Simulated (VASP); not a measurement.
# MgO: single point with PBEsol

MgO:

```
CELL_PARAMETERS angstrom
0.00000 2.05664 2.05664
2.05664 0.00000 2.05664
2.05664 2.05664 0.00000
ATOMIC_POSITIONS crystal
Mg 0.00000 0.00000 0.00000
O 0.50000 0.50000 0.50000
```

* Program: VASP 6.6.1
* Task: single point
* Functional: PBEsol
* Potentials or basis: VASP PAW PBE potentials, release 64 (Mg, O)
* Cutoff: 600 eV
* k mesh: 10 × 10 × 10
* Occupations: gaussian, width 0.02 eV
* Spin: no spin polarisation

The pressure is 12.7 GPa and the band gap on the k mesh is 5.36 eV.

Levels at points of the mesh, in eV from the valence-band top:
| k point | band 1 | band 2 | band 3 | band 4 | band 5 | band 6 | band 7 | band 8 | band 9 |
| --- | --- | --- | --- | --- | --- | --- | --- | --- | --- |
| (0.00, 0.00, 0.00) | -17.59 | 0.00 | 0.00 | 0.00 | 5.36 | 16.03 | 16.03 | 16.03 | 20.06 |
| (0.50, 0.00, 0.00) | -16.08 | -5.01 | -0.75 | -0.75 | 8.20 | 13.32 | 16.92 | 16.92 | 21.86 |
| (0.50, 0.50, 0.00) | -15.80 | -4.45 | -1.47 | -1.47 | 8.99 | 10.67 | 13.74 | 19.95 | 19.95 |

It took 10 s on 1 thread of Intel Xeon 8259CL (shared host), peak memory 0.14 GiB.

Caveat: the cell stands under pressure; the PAW data sets were made with another functional, which shifts forces and pressure a little. Expect the measured gap to be larger: semilocal functionals such as PBEsol lack the derivative discontinuity.
